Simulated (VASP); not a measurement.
# Hf (P6_3/mmc) in VASP: further runs, part 2 of 2

VASP 6.6.1. The steps go on from the part before.

## 3. Single point, LDA

This run uses another cell than the first one, of 20.83 Å³/atom.

The input, INCAR:

```
PREC = Accurate
ENCUT = 520
EDIFF = 1E-6
ISMEAR = -1
SIGMA = 0.1
LREAL = F
LASPH = T
NELM = 60
ALGO = Normal
ISIF = 2
LWAVE = F
LCHARG = F
GGA = CA
NBANDS = 17
```

The input, KPOINTS:

```
regular mesh
0
Gamma
  19 19 11
```

The input, POSCAR:

```
Hf
1.0
    3.1183974870      0.0000000000      0.0000000000
   -1.5591987435      2.7006114428      0.0000000000
    0.0000000000      0.0000000000      4.9475473501
Hf
2
Direct
    0.3333333333      0.6666666667      0.2500000000
    0.6666666667      0.3333333333      0.7500000000
```

Potentials or basis: VASP PAW LDA potentials, release 64 (Hf_pv).

Run with:

```
$ cat potpaw_LDA.64/Hf_pv/POTCAR > POTCAR
$ mpirun -np 1 vasp_std > vasp.out
```

It took 46 s on 1 thread of Intel Xeon 6975P-C (Granite Rapids), shared host; peak memory 0.25 GiB.

The run converged. Its results:

- Free energy: -21.4171 eV
- Pressure: 0.1 GPa
- Band gap on the k mesh: zero (bands 10 and 11 overlap by 1.52 eV)

Levels at points of the mesh, in eV from the Fermi level:
```tsv
k point	band 6	band 7	band 8	band 9	band 10	band 11	band 12	band 13	band 14	band 15
(0.00, 0.00, 0.00)	-29.77	-7.53	-3.92	1.07	1.15	1.15	1.42	2.03	2.03	2.74
```

Caveat: spin-orbit coupling is left out, which moves the levels of the heavy elements.

## 4. Single point, LDA (21.67 Å³/atom)

This run uses another cell than the first one, of 21.67 Å³/atom.

The input, INCAR:

```
SYSTEM = Hf
PREC = Accurate
ENCUT = 520
EDIFF = 1E-7
ISMEAR = -1
SIGMA = 0.1
LREAL = .FALSE.
LASPH = .TRUE.
NELM = 60
ALGO = Normal
ISIF = 2
LWAVE = .FALSE.
LCHARG = .FALSE.
NBANDS = 17
```

The input, KPOINTS:

```
Automatic mesh
0
G
  19 19 11
  0 0 0
```

The input, POSCAR:

```
Hf
1.0
    3.1594337388      0.0000000000      0.0000000000
   -1.5797168694      2.7361498794      0.0000000000
    0.0000000000      0.0000000000      5.0126541235
Hf
2
Direct
    0.3333333333      0.6666666667      0.2500000000
    0.6666666667      0.3333333333      0.7500000000
```

Potentials or basis: VASP PAW LDA potentials, release 64 (Hf_pv).

Run with:

```
$ cat potpaw_LDA.64/Hf_pv/POTCAR > POTCAR
$ mpirun -np 1 vasp_std > vasp.out
```

OUTCAR:

```text
SYSTEM = Hf
   PREC = Accurate
   ENCUT = 520
   EDIFF = 1E-7
   ISMEAR = -1
   LREAL = .FALSE.
   LASPH = .TRUE.
   NELM = 60
   ISIF = 2

 ion  position               nearest neighbor table
   1  0.333  0.667  0.250-   2 3.10   2 3.10   2 3.10   2 3.10   2 3.10   2 3.10
   2  0.667  0.333  0.750-   1 3.10   1 3.10   1 3.10   1 3.10   1 3.10   1 3.10

  LATTYP: Found a hexagonal cell.
 ALAT       =     3.1594337388
 C/A-ratio  =     1.5865672579

  Lattice vectors:

[... 670 lines left out ...]

  FORCE on cell =-STRESS in cart. coord.  units (eV):
  Direction    XX          YY          ZZ          XY          YZ          ZX
  --------------------------------------------------------------------------------------
  -------------------------------------------------------------------------------------
  Total       -1.1643574     -1.1643574     -1.2190416     -0.0000000      0.0000000      0.0000000
  in kB      -43.0506791    -43.0506791    -45.0725608     -0.0000000      0.0000000      0.0000000
  external PRESSURE =     -43.7246397 kB  Pullay stress =       0.0000000 kB

 VOLUME and BASIS-vectors are now :
 -----------------------------------------------------------------------------
  energy-cutoff  :      520.00
  volume of cell :       43.33
      direct lattice vectors                 reciprocal lattice vectors
     3.159433739  0.000000000  0.000000000     0.316512414  0.182738528  0.000000000
    -1.579716869  2.736149879  0.000000000     0.000000000  0.365477055  0.000000000
     0.000000000  0.000000000  5.012654123     0.000000000  0.000000000  0.199495113

 POSITION                                       TOTAL-FORCE (eV/Angst)
 -----------------------------------------------------------------------------------
     -0.00000      1.82410      1.25316         0.000000     -0.000000      0.000000
      1.57972      0.91205      3.75949         0.000000      0.000000      0.000000
 -----------------------------------------------------------------------------------
    total drift:                                0.000000     -0.000000      0.000000

  FREE ENERGIE OF THE ION-ELECTRON SYSTEM (eV)
  ---------------------------------------------------
  free  energy   TOTEN  =       -21.3942666599 eV

  energy  without entropy=      -21.3364993570  energy(sigma->0) =      -21.36538301
```

Wall time 46 s (1 thread of Intel Xeon 6975P-C (Granite Rapids), shared host); peak memory 0.26 GiB.

Results:

- Free energy: -21.3943 eV
- Pressure: -4.4 GPa
- Band gap on the k mesh: zero (bands 10 and 11 overlap by 1.51 eV)

Stress tensor (GPa, compression positive):
```
-4.31  0.00  0.00
 0.00 -4.31  0.00
 0.00  0.00 -4.51
```

Caveat: the cell stands under tension; spin-orbit coupling is left out, which moves the levels of the heavy elements.

## 5. Single point, LDA (22.50 Å³/atom)

This run uses another cell than the first one, of 22.50 Å³/atom.

The input, INCAR:

```
  PREC = Accurate
  ENCUT = 520
  EDIFF = 1E-7
  ISMEAR = -1
  SIGMA = 0.1
  LREAL = F
  LASPH = T
  NELM = 60
  ALGO = Normal
  ISIF = 2
  LWAVE = F
  LCHARG = T
  GGA = CA
  LELF = T
  LVHAR = T
  NBANDS = 17
```

The input, KPOINTS:

```
Automatic mesh
0
Gamma
  19 19 11
```

The input, POSCAR:

```
Hf
1.0
    3.1994308170      0.0000000000      0.0000000000
   -1.5997154085      2.7707883651      0.0000000000
    0.0000000000      0.0000000000      5.0761121782
Hf
2
Direct
    0.3333333333      0.6666666667      0.2500000000
    0.6666666667      0.3333333333      0.7500000000
```

Run with:

```
$ cat potpaw_LDA.64/Hf_pv/POTCAR > POTCAR
$ mpirun -np 1 vasp_std > vasp.out
```

Wall time 46 s (1 thread of Intel Xeon 6975P-C (Granite Rapids), shared host); peak memory 0.26 GiB.

It converged, with:

```
Free energy            : -21.3291 eV
Pressure               : -8.1 GPa
Band gap on the k mesh : zero (bands 10 and 11 overlap by 1.48 eV)
```

Stress tensor (GPa, compression positive):
```
-7.96  0.00  0.00
 0.00 -7.96  0.00
 0.00  0.00 -8.36
```

Levels at points of the mesh, in eV from the Fermi level:
```tsv
k point	band 8	band 9	band 10	band 11	band 12	band 13
(0.00, 0.00, 0.00)	-3.68	0.77	1.13	1.13	1.38	1.93
```

Caveat: the cell stands under tension; spin-orbit coupling is left out, which moves the levels of the heavy elements.

## 6. Single point, LDA (23.33 Å³/atom)

This run uses another cell than the first one, of 23.33 Å³/atom.

The input, INCAR:

```
SYSTEM = Hf
PREC = Accurate ; ENCUT = 520
EDIFF = 1E-7 ; ISMEAR = -1
SIGMA = 0.1 ; LREAL = .FALSE.
LASPH = .TRUE. ; NELM = 100
ALGO = Normal ; ISIF = 2
LWAVE = .FALSE. ; LCHARG = .FALSE.
GGA = CA ; NBANDS = 17
```

The input, KPOINTS:

```
Automatic mesh
0
G
  19 19 11
  0 0 0
```

The input, POSCAR:

```
Hf
1.0
    3.2384521117      0.0000000000      0.0000000000
   -1.6192260558      2.8045817977      0.0000000000
    0.0000000000      0.0000000000      5.1380220868
Hf
2
Direct
    0.3333333333      0.6666666667      0.2500000000
    0.6666666667      0.3333333333      0.7500000000
```

Potentials or basis: VASP PAW LDA potentials, release 64 (Hf_pv).

Run with:

```
$ cat potpaw_LDA.64/Hf_pv/POTCAR > POTCAR
$ mpirun -np 1 vasp_std > vasp.out
```

Wall time 54 s (1 thread of Intel Xeon 6975P-C (Granite Rapids), shared host); peak memory 0.26 GiB.

The run converged. Its results:

```yaml
Free_energy: -21.2285 eV
Pressure: -11.2 GPa
Band_gap_on_the_k_mesh: zero (bands 10 and 11 overlap by 1.46 eV)
```

Stress tensor (GPa, compression positive):
```
-11.04   0.00   0.00
  0.00 -11.04   0.00
  0.00   0.00 -11.57
```

Levels at points of the mesh, in eV from the Fermi level:
```tsv
k point	band 8	band 9	band 10	band 11	band 12	band 13
(0.00, 0.00, 0.00)	-3.57	0.66	1.12	1.12	1.35	1.88
```

Caveat: the cell stands under tension; spin-orbit coupling is left out, which moves the levels of the heavy elements.

## 7. Overview

| cell | gap on the mesh (eV) | pressure (GPa) |
| --- | --- | --- |
| a = 3.076, b = 3.076, c = 4.881 Å, angles 90.0, 90.0, 120.0°, 2 atoms | none | 5.4 |
| a = 3.118, b = 3.118, c = 4.948 Å, angles 90.0, 90.0, 120.0°, 2 atoms | none | 0.1 |
| a = 3.159, b = 3.159, c = 5.013 Å, angles 90.0, 90.0, 120.0°, 2 atoms | none | -4.4 |
| a = 3.199, b = 3.199, c = 5.076 Å, angles 90.0, 90.0, 120.0°, 2 atoms | none | -8.1 |
| a = 3.238, b = 3.238, c = 5.138 Å, angles 90.0, 90.0, 120.0°, 2 atoms | none | -11.2 |

Alike in all rows: task single point; level LDA; potentials or basis VASP PAW LDA potentials, release 64 (Hf_pv); no spin polarisation; k mesh 19 × 19 × 11; cutoff (eV) 520; smearing fermi-dirac 0.1 eV.

Caveats: spin-orbit coupling is left out, which moves the levels of the heavy elements; the cell stands under tension (at least some runs); the cell stands under pressure (at least some runs).

Total energies depend on the potentials used, so only differences within one code and one set of settings carry meaning.
